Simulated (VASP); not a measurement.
# Si3Ru4 (P6/mmm) in VASP: a series of runs

The runs below take Si3Ru4 through single point, with PBE.

All numbers are computed with VASP 6.6.1; they aren't measurements. Logs are shortened: lines on timing, memory, paths and dates and some standing lists are left out, and cuts for length are marked.

### 1 The cell of the first run

The structure is hexagonal, space group P6/mmm (No. 191). The conventional cell has a = 4.822 Å, b = 4.822 Å, c = 4.636 Å, α = 90.00°, β = 90.00°, γ = 120.00°. Within 3.2 Å of Si (site symmetry mmm) lie 4 Si at 2.41 Å and 8 Ru at 2.69 to 2.70 Å. Within 3.0 Å of Ru (site symmetry 6mm) lie 2 Ru at 2.27 to 2.36 Å and 6 Si at 2.69 Å. Within 3.6 Å of Ru (site symmetry -6m2) lie 6 Si at 2.70 Å and 9 Ru at 2.78 to 3.01 Å.

### 2 Single point, PBE

INCAR reads:

```
SYSTEM = Si3Ru4
PREC = Accurate ; ENCUT = 500
EDIFF = 1E-6 ; ISMEAR = 0
SIGMA = 0.2 ; LREAL = .False.
LASPH = .True. ; NELM = 120
ALGO = Normal ; ISIF = 2
LWAVE = .False. ; LCHARG = .False.
GGA = PE ; NBANDS = 43
GGA_COMPAT = .False.
```

KPOINTS reads:

```
Automatic mesh
0
Gamma
  4 4 3
  0 0 0
```

POSCAR reads:

```
Si3Ru4
1.0
    4.8222249677     -0.0000000027      0.0000000000
   -2.4111124815      4.1761693261      0.0000000000
    0.0000000000      0.0000000000      4.6361896056
Si Ru
3 4
Direct
    0.0000000000      0.5000000000      0.0000000000
    0.5000000000      0.0000000000      0.0000000000
    0.5000000000      0.5000000000      0.0000000000
    0.0000000000      0.0000000000      0.2549612903
    0.0000000000      0.0000000000      0.7450387097
    0.3333333333      0.6666666667      0.5000000000
    0.6666666667      0.3333333333      0.5000000000
```

Potentials or basis: VASP PAW PBE potentials, release 64 (Si, Ru_pv).

Run with:

```
cat potpaw_PBE.64/Si/POTCAR potpaw_PBE.64/Ru_pv/POTCAR > POTCAR
mpirun -np 1 vasp_std > vasp.out
```

OUTCAR:

```text
SYSTEM = Si3Ru4
   PREC = Accurate
   ENCUT = 500
   EDIFF = 1E-6
   ISMEAR = 0
   LREAL = .False.
   LASPH = .True.
   NELM = 120
   ISIF = 2
   GGA = PE

 ion  position               nearest neighbor table
   1  0.000  0.500  0.000-   2 2.41   2 2.41   3 2.41   3 2.41   4 2.69   5 2.69   4 2.69   5 2.69
                             6 2.70   7 2.70   6 2.70   7 2.70
   2  0.500  0.000  0.000-   3 2.41   3 2.41   1 2.41   1 2.41   4 2.69   4 2.69   5 2.69   5 2.69
                             6 2.70   7 2.70   6 2.70   7 2.70
   3  0.500  0.500  0.000-   2 2.41   2 2.41   1 2.41   1 2.41   4 2.69   5 2.69   4 2.69   5 2.69
                             6 2.70   7 2.70   6 2.70   7 2.70
   4  0.000  0.000  0.255-   5 2.27   5 2.36   1 2.69   1 2.69   3 2.69   3 2.69   2 2.69   2 2.69
                             6 3.01   7 3.01   6 3.01   7 3.01   6 3.01   7 3.01
   5  0.000  0.000  0.745-   4 2.27   4 2.36   1 2.69   1 2.69   3 2.69   3 2.69   2 2.69   2 2.69
                             7 3.01   6 3.01   6 3.01   7 3.01   6 3.01   7 3.01
   6  0.333  0.667  0.500-   2 2.70   2 2.70   1 2.70   1 2.70   3 2.70   3 2.70   7 2.78   7 2.78
                             7 2.78   5 3.01   4 3.01   5 3.01   4 3.01   5 3.01   4 3.01
   7  0.667  0.333  0.500-   2 2.70   2 2.70   1 2.70   1 2.70   3 2.70   3 2.70   6 2.78   6 2.78
                             6 2.78   5 3.01   4 3.01   4 3.01   5 3.01   4 3.01   5 3.01

  LATTYP: Found a hexagonal cell.
 ALAT       =     4.8222249677
 C/A-ratio  =     0.9614212602

  Lattice vectors:

 A1 = (   4.8222249677,  -0.0000000027,   0.0000000000)
 A2 = (  -2.4111124815,   4.1761693261,   0.0000000000)
 A3 = (   0.0000000000,   0.0000000000,   4.6361896056)

Analysis of symmetry for initial positions (statically):
=====================================================================
 Subroutine PRICEL returns:
 Original cell was already a primitive cell.

 Routine SETGRP: Setting up the symmetry group for a
 hexagonal supercell.

 Subroutine GETGRP returns: Found 24 space group operations
 (whereof 24 operations were pure point group operations)
 out of a pool of 24 trial point group operations.

The static configuration has the point symmetry D_6h.

Analysis of symmetry for dynamics (positions and initial velocities):
=====================================================================
 Subroutine PRICEL returns:
 Original cell was already a primitive cell.

 Routine SETGRP: Setting up the symmetry group for a
 hexagonal supercell.

 Subroutine GETGRP returns: Found 24 space group operations
 (whereof 24 operations were pure point group operations)
 out of a pool of 24 trial point group operations.

The dynamic configuration has the point symmetry D_6h.

 Subroutine INISYM returns: Found 24 space group operations
 (whereof 24 operations are pure point group operations),
 and found     1 'primitive' translations

----------------------------------------------------------------------------------------

                                     Primitive cell

  volume of cell :      93.3656

  direct lattice vectors                    reciprocal lattice vectors
     4.822224968 -0.000000003  0.000000000     0.207373154  0.119726946  0.000000000
    -2.411112482  4.176169326  0.000000000     0.000000000  0.239453892  0.000000000
     0.000000000  0.000000000  4.636189606     0.000000000  0.000000000  0.215694371

  length of vectors
     4.822224968  4.822224968  4.636189606     0.239453892  0.239453892  0.215694371

  position of ions in fractional coordinates (direct lattice)
     0.000000000  0.500000000  0.000000000
     0.500000000  1.000000000  0.000000000
     0.500000000  0.500000000  0.000000000
     0.000000000  0.000000000  0.254961290
     0.000000000  0.000000000  0.745038710
     0.333333333  0.666666667  0.500000000
     0.666666667  0.333333333  0.500000000

  ion indices of the primitive-cell ions
   primitive index   ion index
                 1           1
                 2           2
                 3           3
                 4           4
                 5           5
                 6           6
                 7           7

----------------------------------------------------------------------------------------

 KPOINTS: Automatic mesh

Automatic generation of k-mesh.
 Grid dimensions read from file:
 generate k-points for:    4    4    3

 Generating k-lattice:

  Cartesian coordinates                     Fractional coordinates (reciprocal lattice)
     0.051843288  0.029931737  0.000000000     0.250000000  0.000000000  0.000000000
     0.000000000  0.059863473  0.000000000    -0.000000000  0.250000000  0.000000000
     0.000000000  0.000000000  0.071898124     0.000000000  0.000000000  0.333333333

  Length of vectors
     0.059863473  0.059863473  0.071898124

  Shift w.r.t. Gamma in fractional coordinates (k-lattice)
     0.000000000  0.000000000  0.000000000

 Subroutine IBZKPT returns following result:
 ===========================================

 Found      8 irreducible k-points:

 Following reciprocal coordinates:
            Coordinates               Weight
  0.000000  0.000000  0.000000      1.000000
  0.250000  0.000000  0.000000      6.000000
  0.500000  0.000000  0.000000      3.000000
  0.250000  0.250000  0.000000      6.000000
  0.000000  0.000000  0.333333      2.000000
  0.250000  0.000000  0.333333     12.000000
  0.500000  0.000000  0.333333      6.000000
  0.250000  0.250000  0.333333     12.000000
   k-points           NKPTS =      8   k-points in BZ     NKDIM =      8   number of bands    NBANDS=     43
   number of dos      NEDOS =    301   number of ions     NIONS =      7
   total plane-waves  NPLWV =  46656
   dimension x,y,z NGX =    36 NGY =   36 NGZ =   36
   dimension x,y,z NGXF=    72 NGYF=   72 NGZF=   72
   ions per type =               3   4
   NGX,Y,Z   is equivalent  to a cutoff of  12.41, 12.41, 12.91 a.u.
   NGXF,Y,Z  is equivalent  to a cutoff of  24.82, 24.82, 25.82 a.u.
 SYSTEM =  Si3Ru4
   PREC   = accura    normal or accurate (medium, high low for compatibility)
   ISTART =      0    job   : 0-new  1-cont  2-samecut
   ICHARG =      2    charge: 1-file 2-atom 10-const
   ISPIN  =      1    spin polarized calculation?
   LNONCOLLINEAR =      F non collinear calculations
   LSORBIT =      F    spin-orbit coupling
   LASPH  =      T    aspherical Exc in radial PAW
   ENCUT  =  500.0 eV  36.75 Ry    6.06 a.u.   8.79  8.79  8.45*2*pi/ulx,y,z
   NELM   =    120;   NELMIN=  2; NELMDL= -5     # of ELM steps
   EDIFF  = 0.1E-05   stopping-criterion for ELM
   LREAL  =      F    real-space projection
   EDIFFG = 0.1E-04   stopping-criterion for IOM
   NSW    =      0    number of steps for IOM
   IBRION =     -1    ionic relax: 0-MD 1-quasi-New 2-CG
   NFREE  =      0    steps in history (QN), initial steepest desc. (CG)
   ISIF   =      2    stress and relaxation
   ISYM   =      2    0-nonsym 1-usesym 2-fastsym
   POTIM  = 0.5000    time-step for ionic-motion
   TEBEG  =    0.0;   TEEND  =   0.0 temperature during run
   PSTRESS=    0.0 pullay stress
   NELECT =      68.0000    total number of electrons
   NUPDOWN=      -1.0000    fix difference up-down
   EMIN   =  10.00;   EMAX   =-10.00  energy-range for DOS
   EFERMI =   0.00;   METHOD = LEGACY
   ISMEAR =     0;   SIGMA  =   0.20  broadening in eV -4-tet -1-fermi 0-gaus
   EFERMI_NEDOS =   21; number of points for ismear=-14 and -15
   IALGO  =     38    algorithm
   IMIX   =      4    mixing-type and parameters
     AMIX     =   0.40;   BMIX     =  1.00
     AMIX_MAG =   1.60;   BMIX_MAG =  1.00
  volume/ion in A,a.u.               =      13.34        90.01
  Fermi-wavevector in a.u.,A,eV,Ry     =   1.472930  2.783435 29.518164  2.169524
  Thomas-Fermi vector in A             =   2.587885
   LORBIT       =      0    0 simple, 1 ext, 2 COOP (PROOUT), +10 PAW based schemes
   GGA     = PE    functional components
   LHFCALC =     F    Hartree Fock is set to
   AEXX    =    0.0000 exact exchange contribution
   IVDW    =     0    specifies the selected vdW correction
   LEPSILON=     F    determine dielectric tensor
   LRPA    =     F    only Hartree local field effects (RPA)
 non-spin polarized calculation
 Gauss-broadening in eV      SIGMA  =   0.20
  energy-cutoff  :      500.00
  volume of cell :       93.37
 maximum number of plane-waves:      2387
 NGX is ok and might be reduce to    36
   NGX = 17   NGY = 17   NGZ = 17

 number of electron      67.9999997 magnetization

 Free energy of the ion-electron system (eV)
  ---------------------------------------------------
  ext. energy  EPLUGINS =         0.00000000
  ---------------------------------------------------
  free energy    TOTEN  =       -51.44862108 eV

  energy without entropy =      -51.33904097  energy(sigma->0) =      -51.39383102

 E-fermi :  12.5558     XC(G=0): -13.0358

 val. band max:       12.5552928719   @ k =   0.5000   0.0000   0.0000
 cond. band min:      12.6165479702   @ k =   0.5000   0.0000   0.0000
 fundamental gap:      0.0612550983
 Fermi energy:        12.5557580507

 k-point     1 :       0.0000    0.0000    0.0000
  band No.  band energies     occupation
      1     -31.7526      2.00000
      2     -30.5256      2.00000
      3     -30.5256      2.00000
      4     -30.3804      2.00000
      5     -30.3804      2.00000
      6     -30.2836      2.00000
[... 35 lines left out ...]
     42      15.5167      0.00000
     43      18.7593      0.00000

 k-point     2 :       0.2500    0.0000    0.0000
  band No.  band energies     occupation
      1     -31.7537      2.00000
      2     -30.5556      2.00000
      3     -30.5323      2.00000
      4     -30.3475      2.00000
      5     -30.3249      2.00000
      6     -30.3104      2.00000
[... 268 lines left out ...]
 k-point     8 :       0.2500    0.2500    0.3333
  band No.  band energies     occupation
      1     -31.2908      2.00000
      2     -30.4893      2.00000
      3     -30.4837      2.00000
      4     -30.3835      2.00000
      5     -30.3363      2.00000
      6     -30.3344      2.00000
[... 35 lines left out ...]
     42      15.9158      0.00000
     43      17.7587      0.00000

------------------------ aborting loop because EDIFF is reached ----------------------------------------

  FORCE on cell =-STRESS in cart. coord.  units (eV):
  Direction    XX          YY          ZZ          XY          YZ          ZX
  --------------------------------------------------------------------------------------
  -------------------------------------------------------------------------------------
  Total       -0.0570748     -0.0570748      0.1544193     -0.0000000      0.0000000      0.0000000
  in kB       -0.9794180     -0.9794180      2.6498743     -0.0000000      0.0000000      0.0000000
  external PRESSURE =       0.2303461 kB  Pullay stress =       0.0000000 kB

 VOLUME and BASIS-vectors are now :
 -----------------------------------------------------------------------------
  energy-cutoff  :      500.00
  volume of cell :       93.37
      direct lattice vectors                 reciprocal lattice vectors
     4.822224968 -0.000000003  0.000000000     0.207373154  0.119726946  0.000000000
    -2.411112482  4.176169326  0.000000000     0.000000000  0.239453892  0.000000000
     0.000000000  0.000000000  4.636189606     0.000000000  0.000000000  0.215694371

 POSITION                                       TOTAL-FORCE (eV/Angst)
 -----------------------------------------------------------------------------------
     -1.20556      2.08808      0.00000        -0.000000      0.000000      0.000000
      2.41111     -0.00000      0.00000        -0.000000      0.000000      0.000000
      1.20556      2.08808      0.00000        -0.000000      0.000000      0.000000
      0.00000      0.00000      1.18205         0.000000      0.000000     -0.016021
      0.00000      0.00000      3.45414        -0.000000     -0.000000      0.016021
      0.00000      2.78411      2.31809         0.000000     -0.000000      0.000000
      2.41111      1.39206      2.31809        -0.000000      0.000000      0.000000
 -----------------------------------------------------------------------------------
    total drift:                                0.000000     -0.000000     -0.000000

  FREE ENERGIE OF THE ION-ELECTRON SYSTEM (eV)
  ---------------------------------------------------
  free  energy   TOTEN  =       -51.4486210806 eV

  energy  without entropy=      -51.3390409681  energy(sigma->0) =      -51.39383102
```

It took 29 s on 1 thread of Intel Xeon Platinum 8259CL at 2.50GHz (Skylake/Cascade Lake), shared host; peak memory 0.2 GiB.

Results:

```yaml
Free_energy: -51.4486 eV
Pressure: 0.0 GPa
Largest_force: 0.016 eV/Å
Band_gap_on_the_k_mesh: zero (band 34 reaches 13.02 eV, above the bottom of band 35 at 12.14 eV)
```

Forces on the atoms (eV/Å):
```
Si   0.000  0.000  0.000
Si   0.000  0.000  0.000
Si   0.000  0.000  0.000
Ru   0.000  0.000 -0.016
Ru   0.000  0.000  0.016
Ru   0.000  0.000  0.000
Ru   0.000  0.000  0.000
```

Stress tensor (GPa, compression positive):
```
-0.10  0.00  0.00
 0.00 -0.10  0.00
 0.00  0.00  0.26
```

Levels at points of the mesh, in eV from the Fermi level:
```
           k point  band 31  band 32  band 33  band 34  band 35  band 36
(0.00, 0.00, 0.00)    -0.18    -0.04     0.15     0.15     0.68     0.76
(0.50, 0.00, 0.00)    -0.31     0.00     0.06     0.11     0.74     0.85
```

Caveat: the k points lie up to 0.45 Å⁻¹ apart.

### 3 Single point, PBE

This run uses another cell than the first one, of 13.40 Å³/atom, 1.004 times its volume.

INCAR reads:

```
SYSTEM = Si3Ru4
PREC = Accurate ; ENCUT = 500
EDIFF = 1E-6 ; ISMEAR = 0
SIGMA = 0.2 ; LREAL = .FALSE.
LASPH = .TRUE. ; NELM = 120
ALGO = Normal ; ISIF = 2
LWAVE = .FALSE. ; LCHARG = .FALSE.
GGA = PE ; NBANDS = 43
GGA_COMPAT = .FALSE.
```

KPOINTS reads:

```
regular mesh
0
G
  4 4 3
  0 0 0
```

POSCAR reads:

```
Si3Ru4
1.0
    4.5661695964      0.0000000000      0.0000000000
   -2.2830847982      3.9544188685      0.0000000000
    0.0000000000      0.0000000000      5.1928763827
Si Ru
3 4
Direct
    0.5000000000      0.0000000000      0.5000000000
    0.0000000000      0.5000000000      0.5000000000
    0.5000000000      0.5000000000      0.5000000000
    0.3333333333      0.6666666667      0.0000000000
    0.6666666667      0.3333333333      0.0000000000
    0.0000000000      0.0000000000      0.7630517264
    0.0000000000      0.0000000000      0.2369482736
```

Potentials or basis: VASP PAW PBE potentials, release 64 (Si, Ru_pv).

Run with:

```
cat potpaw_PBE.64/Si/POTCAR potpaw_PBE.64/Ru_pv/POTCAR > POTCAR
mpirun -np 1 vasp_std > vasp.out
```

Run time: 30 s. Hardware: 1 thread of Intel Xeon Platinum 8259CL at 2.50GHz (Skylake/Cascade Lake), shared host; peak memory 0.21 GiB.

Results (log left out):

```yaml
Free_energy: -51.2162 eV
Pressure: -0.2 GPa
Largest_force: 0.042 eV/Å
Band_gap_on_the_k_mesh: zero (band 34 reaches 12.64 eV, above the bottom of band 35 at 11.78 eV)
```

Forces on the atoms (eV/Å):
```
Si   0.000  0.000  0.000
Si   0.000  0.000  0.000
Si   0.000  0.000  0.000
Ru   0.000  0.000  0.000
Ru   0.000  0.000  0.000
Ru   0.000  0.000  0.042
Ru   0.000  0.000 -0.042
```

Stress tensor (GPa, compression positive):
```
-0.12  0.00  0.00
 0.00 -0.12  0.00
 0.00  0.00 -0.33
```

Levels at points of the mesh, in eV from the Fermi level:
```
           k point  band 31  band 32  band 33  band 34  band 35  band 36  band 37  band 38
(0.00, 0.00, 0.00)    -0.28    -0.28     0.09     0.09     0.16     0.41     0.41     1.63
(0.50, 0.00, 0.00)    -0.45    -0.41    -0.16     0.44     0.55     0.60     0.61     0.69
```

Caveat: the k points lie up to 0.40 Å⁻¹ apart.

### 4 Single point, PBE

This run uses another cell than the first one, of 16.75 Å³/atom, 1.256 times its volume.

INCAR reads:

```
SYSTEM = Si3Ru4
ALGO = Normal ; EDIFF = 1E-6
ENCUT = 500 ; GGA = PE
GGA_COMPAT = .False. ; ISIF = 2
ISMEAR = 0 ; LASPH = .True.
LCHARG = .False. ; LREAL = .False.
LWAVE = .False. ; NBANDS = 43
NELM = 120 ; PREC = Accurate
SIGMA = 0.2
```

KPOINTS reads:

```
k-points
0
Gamma
  4 4 3
  0 0 0
```

POSCAR reads:

```
Si3Ru4
1.0
    4.2466718033      0.0000000000      0.0000000000
   -2.1233359016      3.6777256632      0.0000000000
    0.0000000000      0.0000000000      7.5093033983
Si Ru
3 4
Direct
    0.3333333333      0.6666666667      0.0000000000
    0.6666666667      0.3333333333      0.0000000000
    0.0000000000      0.0000000000      0.5000000000
    0.3333333333      0.6666666667      0.6701206652
    0.3333333333      0.6666666667      0.3298793348
    0.6666666667      0.3333333333      0.3298793348
    0.6666666667      0.3333333333      0.6701206652
```

Run with:

```
cat potpaw_PBE.64/Si/POTCAR potpaw_PBE.64/Ru_pv/POTCAR > POTCAR
mpirun -np 1 vasp_std > vasp.out
```

It took 34 s on 1 thread of Intel Xeon Platinum 8259CL at 2.50GHz (Skylake/Cascade Lake), shared host; peak memory 0.23 GiB.

The run converged. Its results:

```yaml
Free_energy: -50.2985 eV
Pressure: 0.1 GPa
Band_gap_on_the_k_mesh: zero (band 34 reaches 9.29 eV, above the bottom of band 35 at 8.42 eV)
```

Levels at points of the mesh, in eV from the Fermi level:
| k point | band 32 | band 33 | band 34 | band 35 | band 36 | band 37 | band 38 | band 39 |
| --- | --- | --- | --- | --- | --- | --- | --- | --- |
| (0.00, 0.00, 0.00) | -1.30 | -0.88 | -0.88 | -0.36 | 0.37 | 0.37 | 0.84 | 1.80 |
| (0.50, 0.00, 0.00) | -0.70 | -0.64 | 0.29 | 0.52 | 0.80 | 0.80 | 0.96 | 1.30 |

Caveat: the k points lie up to 0.43 Å⁻¹ apart.

### 5 Single point, PBE

This run uses another cell than the first one, of 15.84 Å³/atom, 1.188 times its volume.

INCAR reads:

```
SYSTEM = Si3Ru4
PREC = Accurate
ENCUT = 500
EDIFF = 1E-6
ISMEAR = 0
SIGMA = 0.2
LREAL = .False.
LASPH = .True.
NELM = 120
ALGO = Normal
ISIF = 2
LWAVE = .False.
LCHARG = .True.
GGA = PE
LELF = .True.
LVHAR = .True.
NBANDS = 43
GGA_COMPAT = .False.
```

KPOINTS reads:

```
Automatic mesh
0
Gamma
  5 5 3
  0 0 0
```

POSCAR reads:

```
Si3Ru4
1.0
    4.2668638923      0.0000000000      0.0000000000
   -2.1334319462      3.6952125252      0.0000000000
    0.0000000000      0.0000000000      7.0335966283
Si Ru
3 4
Direct
    0.3333333333      0.6666666667      0.5000000000
    0.6666666667      0.3333333333      0.5000000000
    0.0000000000      0.0000000000      0.5000000000
    0.3333333333      0.6666666667      0.0000000000
    0.6666666667      0.3333333333      0.0000000000
    0.0000000000      0.0000000000      0.8192466763
    0.0000000000      0.0000000000      0.1807533237
```

Run with:

```
cat potpaw_PBE.64/Si/POTCAR potpaw_PBE.64/Ru_pv/POTCAR > POTCAR
mpirun -np 1 vasp_std > vasp.out
```

Wall time 47 s (1 thread of Intel Xeon Platinum 8259CL at 2.50GHz (Skylake/Cascade Lake), shared host); peak memory 0.23 GiB.

It converged, with:

```yaml
Free_energy: -48.3400 eV
Pressure: 0.0 GPa
Largest_force: 0.031 eV/Å
Band_gap_on_the_k_mesh: zero (band 34 reaches 9.56 eV, above the bottom of band 35 at 9.20 eV)
```

Forces on the atoms (eV/Å):
```
Si   0.000  0.000  0.000
Si   0.000  0.000  0.000
Si   0.000  0.000  0.000
Ru   0.000  0.000  0.000
Ru   0.000  0.000  0.000
Ru   0.000  0.000  0.031
Ru   0.000  0.000 -0.031
```

Levels at points of the mesh, in eV from the Fermi level:
```tsv
k point	band 30	band 31	band 32	band 33	band 34	band 35	band 36	band 37	band 38	band 39
(0.00, 0.00, 0.00)	-1.33	-1.33	-1.30	-1.30	-0.08	-0.08	0.23	0.37	0.77	0.77
```

[end of part 1 of 2]
